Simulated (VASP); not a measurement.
Wanted: the native input for a VASP 6.6.1 run.

```
Task                   : single point
Functional             : PBE
Potentials or basis    : VASP PAW PBE potentials, release 64 (C)
Cutoff                 : 520 eV
k mesh                 : 2 × 2 × 1
Occupations            : gaussian, width 0.02 eV
Spin                   : collinear spin
Starting moments       : [0.0, 0.0, 0.0, 0.0, 0.0, 0.0, 0.0, 0.0, 0.0, 0.0, 0.0, 0.0, 0.0, 0.0, 0.0, 0.0, 0.0, 0.0, 0.13] μB
Dipole correction      : no
Further INCAR settings : ALGO = Normal; EDIFF = 1e-06; NBANDS = 57; NELMDL = -8
```

The structure of C lies in POSCAR:

```
C
1.0
    7.3980000000      0.0000000000      0.0000000000
   -3.6990000000      6.4068560000      0.0000000000
    0.0000000000      0.0000000000     13.0000000000
C
19
Direct
    0.0020001620      0.0052579612      0.0692303846
    0.2238931035      0.1155799350      0.0692772308
    0.0022577596      0.3374865925      0.0747611538
    0.2248791877      0.4485104707      0.0709759231
    0.0010414414      0.6723464676      0.0708985385
    0.2236612065      0.7834000015      0.0747365385
    0.3302998066      0.0029399756      0.0771701538
    0.5528700478      0.1205165217      0.1012138462
    0.3347954070      0.3385883809      0.0703246154
    0.5577827984      0.4494758428      0.0692662308
    0.3359106855      0.6711290218      0.0747594615
    0.5554761297      0.7777768066      0.0771230769
    0.6730082203      0.0003113852      0.1011330769
    0.8955970782      0.1179146215      0.0771618462
    0.6704395235      0.3430926183      0.0771752308
    0.8900047795      0.4497375936      0.0747202308
    0.6681126507      0.6713623656      0.0691941538
    0.8911184718      0.7822626262      0.0702367692
    0.6130253312      0.0604188700      0.2021804615
```

One way to write it, as run:

INCAR

```
PREC     = Accurate       # precision mode
ENCUT    = 520            # plane-wave cutoff, eV
EDIFF    = 1E-6           # SCF threshold, eV
ISMEAR   = 0              # smearing method
SIGMA    = 0.02           # smearing width, eV
LREAL    = False          # projectors in reciprocal space
LASPH    = True           # aspherical terms in the spheres
NELM     = 200            # most SCF steps
ALGO     = Normal         # electronic algorithm
ISIF     = 2              # what is computed and relaxed
LWAVE    = False          # write WAVECAR
LCHARG   = True           # write CHGCAR
ISPIN    = 2              # spin polarisation
MAGMOM   = 0 0 0 0 0 0 0 0 0 0 0 0 0 0 0 0 0 0 0.13 # initial moments
LORBIT   = 11             # projections on sites
GGA      = PE             # functional
LELF     = True           # ELF
LVHAR    = True         
NBANDS   = 57             # bands
GGA_COMPAT= False        
NELMDL   = -8
```

KPOINTS

```
regular mesh
0
Gamma
  2 2 1
```

Potentials or basis: VASP PAW PBE potentials, release 64 (C).

The run is started by

```sh
$ cat potpaw_PBE.64/C/POTCAR > POTCAR
$ mpirun -np 1 vasp_std > vasp.out
```

Results of the run:

```
Largest force                                         : 0.096 eV/Å
Net moment                                            : 0.50 μB per cell
Site moments                                          : C +0.01, -0.00, -0.01, +0.00, +0.17 (each value once) μB
Valence electrons inside the program's atomic spheres : C 2.65, 2.64, 2.66, 2.28 (each value once)
```

Caveat: the k points lie up to 0.49 Å⁻¹ apart; there is no dipole correction, which matters where the two faces differ.

Run time: 17 min on 1 thread of Oxide Virtual Turin-like Processor, with other jobs on the host, peak memory 0.89 GiB.
